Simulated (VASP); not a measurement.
The system is OsPd3.

```
CELL_PARAMETERS angstrom
3.79804 0.00000 0.00000
0.00000 3.79804 0.00000
0.00000 0.00000 3.79804
ATOMIC_POSITIONS crystal
Pd 0.00000 0.50000 0.50000
Pd 0.50000 0.00000 0.50000
Pd 0.50000 0.50000 0.00000
Os 0.00000 0.00000 0.00000
```

| Quantity | Value |
| --- | --- |
| Program | VASP 6.6.1 |
| Task | relaxation of cell and atoms |
| Functional | r2SCAN |
| Potentials or basis | VASP PAW PBE potentials, release 64 (Pd, Os) |
| Cutoff | 600 eV |
| k mesh | 4 × 4 × 4 |
| Occupations | gaussian, width 0.1 eV |
| Spin | no spin polarisation |

At the start: pressure 20.6 GPa; volume 13.70 Å³/atom.

Where does the relaxation end?

Over 4 steps the energy falls by 60.3 meV/atom and the volume is 14.72 Å³/atom (+7.4 %); space group Pm-3m (No. 221, to 0.1 Å) before and after.

Step by step:
```tsv
step	energy change (eV)	largest force (eV/Å)	pressure (GPa)	volume (Å³)
1	0.0000	0.0000	20.60	54.79
2	0.8452	0.0000	-25.82	69.97
3	-0.2400	0.0000	-1.11	59.11
4	-0.2410	0.0000	-0.13	58.87
```

Final structure:
```yaml
crystal:
  lattice:
    - [3.89007, 0.00000, 0.00000]
    - [0.00000, 3.89007, 0.00000]
    - [0.00000, 0.00000, 3.89007]
  atoms:
    - { symbol: Pd, position: [0.00000, 0.50000, 0.50000] }
    - { symbol: Pd, position: [0.50000, 0.00000, 0.50000] }
    - { symbol: Pd, position: [0.50000, 0.50000, 0.00000] }
    - { symbol: Os, position: [0.00000, 0.00000, 0.00000] }
```

Caveat: the k points lie up to 0.40 Å⁻¹ apart in the final cell, too coarse for converged energies and pressures of a metal; the PAW data sets were made with another functional, which shifts forces and pressure a little.

Cost: the r2SCAN cell relaxation behind this (4 atoms in its input) needed 2.2 min (wall time) on one MPI rank of Intel Xeon 6975P-C (Granite Rapids). Command: `mpirun -np 1 vasp_std > vasp.out`. The host was shared with other jobs, which can slow a run.
